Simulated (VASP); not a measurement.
# Si4C5 in VASP: further runs, part 2 of 2

VASP 6.6.1.

## (3) Single point, PBE, collinear spin

Input file INCAR:

```
SYSTEM = Si4C5
ALGO     = Normal         ! electronic algorithm
DIPOL    = 0.5 0.5 0.347
EDIFF    = 1E-6           ! SCF threshold, eV
ENCUT    = 520            ! plane-wave cutoff, eV
GGA      = PE             ! functional
IDIPOL   = 3            
ISIF     = 2              ! what is computed and relaxed
ISMEAR   = 0              ! smearing method
ISPIN    = 2              ! spin polarisation
LASPH    = .TRUE.         ! aspherical terms in the spheres
LCHARG   = .FALSE.        ! write CHGCAR
LDIPOL   = .TRUE.       
LORBIT   = 11             ! projections on sites
LREAL    = .FALSE.        ! projectors in reciprocal space
LWAVE    = .FALSE.        ! write WAVECAR
MAGMOM   = 0 0 0 0 2 0 0 0 0 ! initial moments
NBANDS   = 32             ! bands
NELM     = 150            ! most SCF steps
PREC     = Accurate       ! precision mode
SIGMA    = 0.05           ! smearing width, eV
```

Input file KPOINTS:

```
k-points
0
G
  9 9 1
  0 0 0
```

Input file POSCAR:

```
Si4C5
1.0
    3.0920147208      0.0000000000      0.0000000000
   -1.5460073604      2.6777632971      0.0000000000
    0.0000000000      0.0000000000     25.2337106667
C Si
5 4
Direct
    0.3333333333      0.6666666667      0.1585181051
    0.6666666667      0.3333333333      0.2590546646
    0.3333333333      0.6666666667      0.3607902149
    0.6666666667      0.3333333333      0.4623551549
    1.0000000000      0.0000000000      0.5462419241
    0.6666666667      0.3333333333      0.1834768895
    0.3333333333      0.6666666667      0.2840134490
    0.6666666667      0.3333333333      0.3842867907
    0.3333333333      0.6666666667      0.4848161584
```

Potentials or basis: VASP PAW PBE potentials, release 64 (C, Si).

Run with:

```bash
$ cat potpaw_PBE.64/C/POTCAR potpaw_PBE.64/Si/POTCAR > POTCAR
$ mpirun -np 1 vasp_std > vasp.out
```

OUTCAR:

```text
SYSTEM = Si4C5
   EDIFF = 1E-6
   ENCUT = 520
   GGA = PE
   ISIF = 2
   ISMEAR = 0
   ISPIN = 2
   LASPH = .TRUE.
   LORBIT = 11
   LREAL = .FALSE.
   NELM = 150
   PREC = Accurate

 ion  position               nearest neighbor table
   1  0.333  0.667  0.159-   6 1.89   6 1.89   6 1.89
   2  0.667  0.333  0.259-   7 1.89   7 1.89   7 1.89   6 1.91
   3  0.333  0.667  0.361-   8 1.88   8 1.88   8 1.88   7 1.94
   4  0.667  0.333  0.462-   9 1.87   9 1.87   9 1.87   8 1.97
   5  0.000  0.000  0.546-   9 2.36   9 2.36   9 2.36
   6  0.667  0.333  0.183-   1 1.89   1 1.89   1 1.89   2 1.91   7 3.10   7 3.10   7 3.10
   7  0.333  0.667  0.284-   2 1.89   2 1.89   2 1.89   3 1.94   8 3.10   8 3.10   8 3.10   6 3.10
                             6 3.10   6 3.10
   8  0.667  0.333  0.384-   3 1.88   3 1.88   3 1.88   4 1.97   7 3.10   7 3.10   7 3.10   9 3.10
                             9 3.10   9 3.10
[... 1044 lines left out ...]
 -----------------------------------------------------------------------------------
    total drift:                               -0.000000      0.000000     -0.000557

  FREE ENERGIE OF THE ION-ELECTRON SYSTEM (eV)
  ---------------------------------------------------
  free  energy   TOTEN  =       -61.0206227042 eV

  energy  without entropy=      -61.0184005736  energy(sigma->0) =      -61.01951164

 vacuum level on the upper side and lower side of the slab         6.671         6.010

 total charge

# of ion       s       p       d       tot
------------------------------------------
    1        0.863   1.535   0.000   2.398
    2        0.843   1.683   0.000   2.526
    3        0.839   1.693   0.000   2.531
    4        0.857   1.662   0.000   2.520
    5        1.014   1.045   0.000   2.059
    6        0.707   0.966   0.000   1.673
    7        0.707   0.946   0.000   1.653
    8        0.711   0.949   0.000   1.660
    9        0.699   0.898   0.000   1.597
--------------------------------------------------
tot          7.239  11.377   0.000  18.616

 magnetization (x)

# of ion       s       p       d       tot
------------------------------------------
    1       -0.047  -0.325   0.000  -0.372
    2       -0.008  -0.056   0.000  -0.064
    3        0.001  -0.004   0.000  -0.004
    4        0.014   0.054   0.000   0.069
    5        0.032   0.497   0.000   0.529
    6        0.003   0.010   0.000   0.013
    7       -0.002  -0.002   0.000  -0.004
    8        0.004   0.015   0.000   0.019
    9       -0.004   0.007   0.000   0.003
--------------------------------------------------
tot         -0.007   0.195   0.000   0.189
```

stdout:

```text
POSCAR found type information on POSCAR C Si
 POSCAR found :  2 types and       9 ions
 scaLAPACK will be used
 LDA part: xc-table for (Slater+PW92), standard interpolation
 POSCAR, INCAR and KPOINTS ok, starting setup
 FFT: planning ... GRIDC
 FFT: planning ... GRID_SOFT
 FFT: planning ... GRID
 WAVECAR not read
 entering main loop
```

It took 12 min on 1 thread of Intel Xeon 6975P-C (Granite Rapids), shared host; peak memory 0.47 GiB.

What came out:

```
Free energy                                           : -61.0206 eV
Largest force                                         : 2.776 eV/Å
Net moment                                            : 0.27 μB per cell
Site moments                                          : C -0.37, -0.06, -0.00, +0.07, +0.53; Si +0.01, -0.00, +0.02, +0.00 μB
Valence electrons inside the program's atomic spheres : C 2.40, 2.53, 2.52, 2.06 (each value once); Si 1.67, 1.65, 1.66, 1.60
```

Forces on the atoms (eV/Å):
```
C    0.000  0.000  2.483
C    0.000  0.000  0.637
C    0.000  0.000 -0.688
C    0.000  0.000 -2.202
C    0.000  0.000 -0.562
Si   0.000  0.000 -2.776
Si   0.000  0.000 -0.115
Si   0.000  0.000  0.821
Si   0.000  0.000  2.401
```

## (4) Single point, PBE, collinear spin

Input file INCAR:

```
  PREC = Accurate
  ENCUT = 520
  EDIFF = 1E-6
  ISMEAR = 0
  SIGMA = 0.05
  LREAL = F
  LASPH = T
  NELM = 150
  ALGO = Normal
  ISIF = 2
  LWAVE = F
  LCHARG = T
  ISPIN = 2
  MAGMOM = 0 0 0 0 2 0 0 0 0
  LORBIT = 11
  LDIPOL = T
  IDIPOL = 3
  DIPOL = 0.5 0.5 0.351
  GGA = PE
  LELF = T
  LVHAR = T
  LVACPOTAV = T
  NBANDS = 32
```

Input file KPOINTS:

```
regular mesh
0
Gamma
  9 9 1
```

Edit POSCAR of step 3 so:

```diff
@@ -12,3 +12,3 @@
     0.6666666667      0.3333333333      0.4623551549
-    1.0000000000      0.0000000000      0.5462419241
+    1.0000000000      0.0000000000      0.5811159072
     0.6666666667      0.3333333333      0.1834768895
```

Run with:

```bash
$ cat potpaw_PBE.64/C/POTCAR potpaw_PBE.64/Si/POTCAR > POTCAR
$ mpirun -np 1 vasp_std > vasp.out
```

It took 3.8 min on 1 thread of Intel Xeon 6975P-C (Granite Rapids), shared host; peak memory 0.46 GiB.

It converged, with:

```yaml
Free_energy: -59.6645 eV
Largest_force: 2.835 eV/Å
Net_moment: 0.99 μB per cell
Site_moments: C -0.00, +0.01, +0.48 (each value once); Si -0.00, -0.03 (each value once) μB
Valence_electrons_inside_the_program's_atomic_spheres: C 2.39, 2.53, 2.52, 1.96 (each value once); Si 1.66, 1.65, 1.59 (each value once)
```

Forces on the atoms (eV/Å):
```
C    0.000  0.000  2.374
C    0.000  0.000  1.076
C    0.000  0.000 -0.147
C    0.000  0.000 -0.627
C    0.000  0.000 -1.403
Si   0.000  0.000 -2.835
Si   0.000  0.000 -0.568
Si   0.000  0.000  0.355
Si   0.000  0.000  1.774
```

Levels at points of the mesh, in eV from the Fermi level:
Spin up:
```tsv
k point	band 16	band 17	band 18	band 19	band 20	band 21	band 22	band 23
(0.00, 0.00, 0.00)	-0.34	0.16	0.16	1.91	1.91	3.05	3.91	4.84
```
Spin down:
| k point | band 15 | band 16 | band 17 | band 18 | band 19 | band 20 |
| --- | --- | --- | --- | --- | --- | --- |
| (0.00, 0.00, 0.00) | -0.66 | -0.03 | 0.17 | 0.17 | 2.87 | 2.87 |

## (5) Overview

```csv
cell,gap on the mesh (eV),moment (μB),largest force (eV/Å)
"as given, atomic positions A",none,0.46,5.09
"as given, atomic positions B",none,0.27,2.78
"as given, atomic positions C",none,0.99,2.83
```

Alike in all rows: task single point; level PBE; potentials or basis VASP PAW PBE potentials, release 64 (C, Si); spin collinear; k mesh 9 × 9 × 1; cutoff (eV) 520; smearing gaussian 0.05 eV.

Caveats: a moment this small can come from the mesh or the smearing (at least some runs).

Absolute energies hang on the potentials; compare differences alone.
